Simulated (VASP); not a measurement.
A run of VASP 6.6.1:

Contents of INCAR:

```
ALGO     = Normal         # electronic algorithm
EDIFF    = 1E-7           # SCF threshold, eV
EDIFFG   = -0.08          # ionic threshold
ENCUT    = 600            # plane-wave cutoff, eV
GGA      = PE             # functional
GGA_COMPAT= False        
IBRION   = 2              # ionic algorithm
ISIF     = 3              # what is computed and relaxed
ISMEAR   = 0              # smearing method
LASPH    = True           # aspherical terms in the spheres
LCHARG   = False          # write CHGCAR
LREAL    = False          # projectors in reciprocal space
LWAVE    = False          # write WAVECAR
NELM     = 120            # most SCF steps
NELMIN   = 4            
NSW      = 36             # ionic steps
PREC     = Accurate       # precision mode
SIGMA    = 0.15           # smearing width, eV
```

Contents of KPOINTS:

```
k-points
0
Gamma
  4 4 3
```

Contents of POSCAR:

```
BaTlN
1.0
    3.8442467000      0.0000000000      0.0000000000
    0.0000000000      3.8442467000      0.0000000000
    0.0000000000      0.0000000000      5.7934194100
Ba Tl N
1 1 1
Direct
    0.5000000000      0.5000000000      0.0000000000
    0.0000000000      0.0000000000      0.5000000000
    0.0000000000      0.0000000000      0.0000000000
```

Potentials or basis: VASP PAW PBE potentials, release 64 (Ba_sv, Tl_d, N).

The run is started by

```bash
$ cat potpaw_PBE.64/Ba_sv/POTCAR potpaw_PBE.64/Tl_d/POTCAR potpaw_PBE.64/N/POTCAR > POTCAR
$ mpirun -np 1 vasp_std > vasp.out
```

Hardware: 1 thread of Intel Xeon 8481C (shared host).

Problem. Estimate the wall time of this run.

Solution. It took 53 s on 1 thread of Intel Xeon 8481C (shared host), peak memory 0.24 GiB. Counts: scf iterations 27, k points 12, ion steps 2.
